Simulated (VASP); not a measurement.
# CmCrGe (P-6m2) in VASP: a series of runs

The runs below take CmCrGe through single point, with PBEsol.

Everything below comes from runs of VASP 6.6.1. Logs are shortened: lines on timing, memory, paths and dates and some standing lists are left out, and cuts for length are marked.

## (1) The cell of the first run

It takes space group P-6m2 (No. 187, hexagonal). The conventional cell has a = 4.273 Å, b = 4.273 Å, c = 4.602 Å, α = 90.00°, β = 90.00°, γ = 120.00°. Within 4.4 Å of Cm (site symmetry -6m2) lie 6 Cr at 3.37 Å and 6 Ge at 3.37 Å and 6 Cm at 4.27 Å. Cr (site symmetry -6m2) has 3 Ge at 2.47 Å and 6 Cm at 3.37 Å within 3.4 Å. Ge (site symmetry -6m2) has 3 Cr at 2.47 Å and 6 Cm at 3.37 Å within 3.4 Å.

## (2) Single point, PBEsol, collinear spin, ferromagnetic start

Contents of INCAR:

```
SYSTEM = CmCrGe
  PREC = Accurate
  ENCUT = 520
  EDIFF = 1E-6
  ISMEAR = 0
  SIGMA = 0.05
  LREAL = .False.
  LASPH = .True.
  NELM = 150
  ALGO = Normal
  ISIF = 2
  LWAVE = .False.
  LCHARG = .False.
  ISPIN = 2
  MAGMOM = 7 2 0
  LORBIT = 11
  LMAXMIX = 6
  GGA = PS
  NBANDS = 33
```

Contents of KPOINTS:

```
Automatic mesh
0
Gamma
  6 6 4
  0 0 0
```

Contents of POSCAR:

```
CmCrGe
1.0
    4.2727913042      0.0000000000      0.0000000000
   -2.1363956522      3.7003458145      0.0000000000
    0.0000000000      0.0000000000      4.6016125094
Cm Cr Ge
1 1 1
Direct
    0.0000000000      0.0000000000      0.0000000000
    0.6666666667      0.3333333333      0.5000000000
    0.3333333333      0.6666666667      0.5000000000
```

Potentials or basis: VASP PAW PBE potentials, release 64 (Cm, Cr_pv, Ge_d).

Run with:

```
$ cat potpaw_PBE.64/Cm/POTCAR potpaw_PBE.64/Cr_pv/POTCAR potpaw_PBE.64/Ge_d/POTCAR > POTCAR
$ mpirun -np 1 vasp_std > vasp.out
```

OUTCAR:

```text
SYSTEM = CmCrGe
   PREC = Accurate
   ENCUT = 520
   EDIFF = 1E-6
   ISMEAR = 0
   LREAL = .False.
   LASPH = .True.
   NELM = 150
   ISIF = 2
   ISPIN = 2
   LORBIT = 11
   GGA = PS

 ion  position               nearest neighbor table
   1  0.000  0.000  0.000-
   2  0.667  0.333  0.500-   3 2.47   3 2.47   3 2.47
   3  0.333  0.667  0.500-   2 2.47   2 2.47   2 2.47

  LATTYP: Found a hexagonal cell.
 ALAT       =     4.2727913042
 C/A-ratio  =     1.0769570011

  Lattice vectors:

 A1 = (   4.2727913042,   0.0000000000,   0.0000000000)
 A2 = (  -2.1363956522,   3.7003458145,   0.0000000000)
 A3 = (   0.0000000000,   0.0000000000,   4.6016125094)

Analysis of symmetry for initial positions (statically):
=====================================================================
 Subroutine PRICEL returns:
 Original cell was already a primitive cell.

 Routine SETGRP: Setting up the symmetry group for a
 hexagonal supercell.

 Subroutine GETGRP returns: Found 12 space group operations
 (whereof 12 operations were pure point group operations)
 out of a pool of 24 trial point group operations.

The static configuration has the point symmetry D_3h.

Analysis of symmetry for dynamics (positions and initial velocities):
=====================================================================
 Subroutine PRICEL returns:
 Original cell was already a primitive cell.

 Routine SETGRP: Setting up the symmetry group for a
 hexagonal supercell.

 Subroutine GETGRP returns: Found 12 space group operations
 (whereof 12 operations were pure point group operations)
 out of a pool of 24 trial point group operations.

The dynamic configuration has the point symmetry D_3h.

Analysis of structural, dynamic, and magnetic symmetry:
=====================================================================
 Subroutine PRICEL returns:
 Original cell was already a primitive cell.

 Routine SETGRP: Setting up the symmetry group for a
 hexagonal supercell.

 Subroutine GETGRP returns: Found 12 space group operations
 (whereof 12 operations were pure point group operations)
 out of a pool of 24 trial point group operations.

The overall configuration has the point symmetry D_3h.

 Subroutine INISYM returns: Found 12 space group operations
 (whereof 12 operations are pure point group operations),
 and found     1 'primitive' translations

----------------------------------------------------------------------------------------

                                     Primitive cell

  volume of cell :      72.7552

  direct lattice vectors                    reciprocal lattice vectors
     4.272791304  0.000000000  0.000000000     0.234039046  0.135122506  0.000000000
    -2.136395652  3.700345814  0.000000000     0.000000000  0.270245012  0.000000000
     0.000000000  0.000000000  4.601612509     0.000000000  0.000000000  0.217315126

  length of vectors
     4.272791304  4.272791304  4.601612509     0.270245012  0.270245012  0.217315126

  position of ions in fractional coordinates (direct lattice)
     0.000000000  0.000000000  0.000000000
     0.666666667  0.333333333  0.500000000
     0.333333333  0.666666667  0.500000000

  ion indices of the primitive-cell ions
   primitive index   ion index
                 1           1
                 2           2
                 3           3

----------------------------------------------------------------------------------------

 KPOINTS: Automatic mesh

Automatic generation of k-mesh.
 Grid dimensions read from file:
 generate k-points for:    6    6    4

 Generating k-lattice:

  Cartesian coordinates                     Fractional coordinates (reciprocal lattice)
     0.039006508  0.022520418  0.000000000     0.166666667  0.000000000  0.000000000
     0.000000000  0.045040835  0.000000000     0.000000000  0.166666667  0.000000000
     0.000000000  0.000000000  0.054328781     0.000000000  0.000000000  0.250000000

  Length of vectors
     0.045040835  0.045040835  0.054328781

  Shift w.r.t. Gamma in fractional coordinates (k-lattice)
     0.000000000  0.000000000  0.000000000

 Subroutine IBZKPT returns following result:
 ===========================================

 Found     21 irreducible k-points:

 Following reciprocal coordinates:
            Coordinates               Weight
  0.000000  0.000000  0.000000      1.000000
  0.166667  0.000000  0.000000      6.000000
  0.333333  0.000000  0.000000      6.000000
  0.500000  0.000000  0.000000      3.000000
  0.166667  0.166667  0.000000      6.000000
  0.333333  0.166667  0.000000     12.000000
[... 13 lines left out ...]
  0.333333  0.166667  0.500000     12.000000
  0.333333  0.333333  0.500000      2.000000
   k-points           NKPTS =     21   k-points in BZ     NKDIM =     21   number of bands    NBANDS=     33
   number of dos      NEDOS =    301   number of ions     NIONS =      3
   total plane-waves  NPLWV =  36864
   dimension x,y,z NGX =    32 NGY =   32 NGZ =   36
   dimension x,y,z NGXF=    64 NGYF=   64 NGZF=   72
   ions per type =               1   1   1
   NGX,Y,Z   is equivalent  to a cutoff of  12.45, 12.45, 13.01 a.u.
   NGXF,Y,Z  is equivalent  to a cutoff of  24.90, 24.90, 26.01 a.u.
 SYSTEM =  CmCrGe
   PREC   = accura    normal or accurate (medium, high low for compatibility)
   ISTART =      0    job   : 0-new  1-cont  2-samecut
   ICHARG =      2    charge: 1-file 2-atom 10-const
   ISPIN  =      2    spin polarized calculation?
   LNONCOLLINEAR =      F non collinear calculations
   LSORBIT =      F    spin-orbit coupling
   LASPH  =      T    aspherical Exc in radial PAW
   ENCUT  =  520.0 eV  38.22 Ry    6.18 a.u.   7.94  7.94  8.56*2*pi/ulx,y,z
   NELM   =    150;   NELMIN=  2; NELMDL= -5     # of ELM steps
   EDIFF  = 0.1E-05   stopping-criterion for ELM
   LREAL  =      F    real-space projection
   EDIFFG = 0.1E-04   stopping-criterion for IOM
   NSW    =      0    number of steps for IOM
   IBRION =     -1    ionic relax: 0-MD 1-quasi-New 2-CG
   NFREE  =      0    steps in history (QN), initial steepest desc. (CG)
   ISIF   =      2    stress and relaxation
   ISYM   =      2    0-nonsym 1-usesym 2-fastsym
   POTIM  = 0.5000    time-step for ionic-motion
   TEBEG  =    0.0;   TEEND  =   0.0 temperature during run
   PSTRESS=    0.0 pullay stress
   NELECT =      44.0000    total number of electrons
   NUPDOWN=      -1.0000    fix difference up-down
   EMIN   =  10.00;   EMAX   =-10.00  energy-range for DOS
[... 5 lines left out ...]
     AMIX     =   0.40;   BMIX     =  1.00
     AMIX_MAG =   1.60;   BMIX_MAG =  1.00
  volume/ion in A,a.u.               =      24.25       163.66
  Fermi-wavevector in a.u.,A,eV,Ry     =   1.384430  2.616194 26.077563  1.916647
  Thomas-Fermi vector in A             =   2.508935
   LORBIT       =     11    0 simple, 1 ext, 2 COOP (PROOUT), +10 PAW based schemes
   GGA     = PS    functional components
   LHFCALC =     F    Hartree Fock is set to
   AEXX    =    0.0000 exact exchange contribution
   IVDW    =     0    specifies the selected vdW correction
   LEPSILON=     F    determine dielectric tensor
   LRPA    =     F    only Hartree local field effects (RPA)
 spin polarized calculation
 Gauss-broadening in eV      SIGMA  =   0.05
  energy-cutoff  :      520.00
  volume of cell :       72.76
 maximum number of plane-waves:      1980
 NGX is ok and might be reduce to    32
   NGX = 15   NGY = 15   NGZ = 17

 number of electron      43.9999980 magnetization       0.5848563

 number of electron      43.9999983 magnetization      -7.4317598

 Free energy of the ion-electron system (eV)
  ---------------------------------------------------
  ext. energy  EPLUGINS =         0.00000000
  ---------------------------------------------------
  free energy    TOTEN  =       -32.27447766 eV

  energy without entropy =      -32.26674564  energy(sigma->0) =      -32.27061165

 E-fermi :   6.7143     XC(G=0): -10.7792

 val. band max:        6.7137243351   @ k =   0.1667   0.1667   0.2500
 cond. band min:       6.7176167724   @ k =   0.3333   0.1667   0.0000
 fundamental gap:      0.0038924372
 Fermi energy:         6.7142790918

 spin component 1

 k-point     1 :       0.0000    0.0000    0.0000
  band No.  band energies     occupation
      1     -41.7011      1.00000
      2     -35.6138      1.00000
      3     -35.6138      1.00000
      4     -35.5230      1.00000
      5     -17.0156      1.00000
      6     -16.9835      1.00000
[... 25 lines left out ...]
     32      11.1533      0.00000
     33      12.5437      0.00000
[... 688 lines left out ...]
      2     -35.6157      1.00000
      3     -35.6149      1.00000
      4     -35.5232      1.00000
      5     -17.0107      1.00000
      6     -16.9854      1.00000
[... 25 lines left out ...]
     32      11.8855      0.00000
     33      13.3872      0.00000
 Fermi energy:         6.7142790918

 spin component 2

 k-point     1 :       0.0000    0.0000    0.0000
  band No.  band energies     occupation
      1     -45.3521      1.00000
      2     -35.9698      1.00000
      3     -35.9698      1.00000
      4     -35.7680      1.00000
      5     -17.0040      1.00000
      6     -16.9737      1.00000
[... 25 lines left out ...]
     32       9.9784      0.00000
     33      12.0177      0.00000
[... 689 lines left out ...]
      3     -35.9709      1.00000
      4     -35.7682      1.00000
      5     -16.9991      1.00000
      6     -16.9783      1.00000
[... 25 lines left out ...]
     32      10.7084      0.00000
     33      12.2352      0.00000

------------------------ aborting loop because EDIFF is reached ----------------------------------------

  FORCE on cell =-STRESS in cart. coord.  units (eV):
  Direction    XX          YY          ZZ          XY          YZ          ZX
  --------------------------------------------------------------------------------------
  -------------------------------------------------------------------------------------
  Total       -5.1923254     -5.1923254     -6.7437309      0.0000000      0.0000000      0.0000000
  in kB     -114.3427016   -114.3427016   -148.5069489      0.0000000      0.0000000      0.0000000
  external PRESSURE =    -125.7307840 kB  Pullay stress =       0.0000000 kB

 VOLUME and BASIS-vectors are now :
 -----------------------------------------------------------------------------
  energy-cutoff  :      520.00
  volume of cell :       72.76
      direct lattice vectors                 reciprocal lattice vectors
     4.272791304  0.000000000  0.000000000     0.234039046  0.135122506  0.000000000
    -2.136395652  3.700345814  0.000000000     0.000000000  0.270245012  0.000000000
     0.000000000  0.000000000  4.601612509     0.000000000  0.000000000  0.217315126

 POSITION                                       TOTAL-FORCE (eV/Angst)
 -----------------------------------------------------------------------------------
      0.00000      0.00000      0.00000        -0.000000      0.000000      0.000000
      2.13640      1.23345      2.30081         0.000000     -0.000000      0.000000
     -0.00000      2.46690      2.30081         0.000000     -0.000000      0.000000
 -----------------------------------------------------------------------------------
    total drift:                                0.000004     -0.000002     -0.000000

  FREE ENERGIE OF THE ION-ELECTRON SYSTEM (eV)
  ---------------------------------------------------
  free  energy   TOTEN  =       -32.2744776602 eV

  energy  without entropy=      -32.2667456353  energy(sigma->0) =      -32.27061165

 total charge

# of ion       s       p       d       f       tot
--------------------------------------------------
    1        2.174   6.198   0.574   7.018  15.965
    2        0.329   6.180   4.176   0.000  10.685
    3        1.129   1.262  10.018   0.000  12.410
--------------------------------------------------
tot          3.632  13.640  14.769   7.018  39.059

 magnetization (x)

# of ion       s       p       d       f       tot
--------------------------------------------------
    1       -0.028   0.101  -0.145  -6.659  -6.731
    2        0.001  -0.014  -0.321   0.000  -0.334
    3        0.008   0.049  -0.009   0.000   0.048
--------------------------------------------------
tot         -0.019   0.136  -0.475  -6.659  -7.016
```

It took 4.7 min on 1 thread of AMD EPYC 9R45 (Zen 5), shared host; peak memory 0.26 GiB.

What came out:

```yaml
Free_energy: -32.2745 eV
Pressure: -12.6 GPa
Net_moment: -7.43 μB per cell
Site_moments: Cm -6.73; Cr -0.33; Ge +0.05 μB
Valence_electrons_inside_the_program's_atomic_spheres: Cm 15.96; Cr 10.69; Ge 12.41
```

Caveat: the magnetic or orbital state may not be the lowest; the cell stands under tension; the PAW data sets were made with another functional, which shifts forces and pressure a little; spin-orbit coupling is left out, which moves the levels of the heavy elements. The state reached can hang on the start; a lower one may exist.

## (3) Single point, PBEsol, collinear spin, ferrimagnetic start

This run uses another cell than the first one, of 19.84 Å³/atom.

Contents of INCAR:

```
SYSTEM = CmCrGe
PREC     = Accurate       ! precision mode
ENCUT    = 520            ! plane-wave cutoff, eV
EDIFF    = 1E-6           ! SCF threshold, eV
ISMEAR   = 0              ! smearing method
SIGMA    = 0.05           ! smearing width, eV
LREAL    = .FALSE.        ! projectors in reciprocal space
LASPH    = .TRUE.         ! aspherical terms in the spheres
NELM     = 150            ! most SCF steps
ALGO     = Normal         ! electronic algorithm
ISIF     = 2              ! what is computed and relaxed
LWAVE    = .FALSE.        ! write WAVECAR
LCHARG   = .FALSE.        ! write CHGCAR
ISPIN    = 2              ! spin polarisation
MAGMOM   = 7.31 -3.06 0   ! initial moments
LORBIT   = 11             ! projections on sites
LMAXMIX  = 6              ! l up to which the mixer works
GGA      = PS             ! functional
NBANDS   = 33             ! bands
```

Contents of KPOINTS:

```
Automatic mesh
0
G
  8 8 8
  0 0 0
```

Contents of POSCAR:

```
CmCrGe
1.0
    4.3076109354      0.0000000001      0.0000000000
   -2.1538054678      3.7305004996      0.0000000000
    0.0000000000      0.0000000000      3.7040298941
Cm Cr Ge
1 1 1
Direct
    0.0000000000      0.0000000000      0.0000000000
    0.6666666667      0.3333333333      0.5000000000
    0.3333333333      0.6666666667      0.5000000000
```

Potentials or basis: VASP PAW PBE potentials, release 64 (Cm, Cr_pv, Ge_d).

Run with:

```
$ cat potpaw_PBE.64/Cm/POTCAR potpaw_PBE.64/Cr_pv/POTCAR potpaw_PBE.64/Ge_d/POTCAR > POTCAR
$ mpirun -np 1 vasp_std > vasp.out
```

It took 6.2 min on 1 thread of AMD EPYC 9R45 (Zen 5), shared host; peak memory 0.32 GiB.

It converged, with:

- Free energy: -29.7805 eV
- Pressure: -6.7 GPa
- Net moment: -2.82 μB per cell
- Site moments: Cm -0.04; Cr -2.66; Ge +0.09 μB
- Valence electrons inside the program's atomic spheres: Cm 16.30; Cr 10.73; Ge 12.47

Stress tensor (GPa, compression positive):
```
-6.32  0.00  0.00
 0.00 -6.32  0.00
 0.00  0.00 -7.44
```

Levels at points of the mesh, in eV from the Fermi level:
Spin up:
```tsv
k point	band 18	band 19	band 20	band 21	band 22	band 23	band 24	band 25
(0.00, 0.00, 0.00)	-0.57	-0.52	-0.20	-0.17	-0.17	0.03	1.51	1.51
(0.50, 0.00, 0.00)	-0.83	-0.73	-0.01	0.09	0.28	0.35	0.73	0.86
(0.00, 0.00, 0.50)	-0.42	-0.42	-0.18	-0.18	-0.02	-0.02	0.08	0.20
(0.50, 0.00, 0.50)	-0.58	-0.41	-0.05	-0.01	0.24	0.33	0.72	0.96
```
Spin down:
```
           k point  band 22  band 23  band 24  band 25  band 26  band 27
(0.00, 0.00, 0.00)     0.03     0.10     0.10     0.54     0.79     0.79
(0.50, 0.00, 0.00)    -0.39    -0.30    -0.12     0.34     0.42     1.42
(0.00, 0.00, 0.50)    -0.60     0.00     0.54     0.58     0.58     2.65
(0.50, 0.00, 0.50)    -0.37    -0.13    -0.03     0.11     0.26     0.41
```

Caveat: the magnetic or orbital state may not be the lowest; the cell stands under tension; the PAW data sets were made with another functional, which shifts forces and pressure a little; spin-orbit coupling is left out, which moves the levels of the heavy elements. The state reached can hang on the start; a lower one may exist.
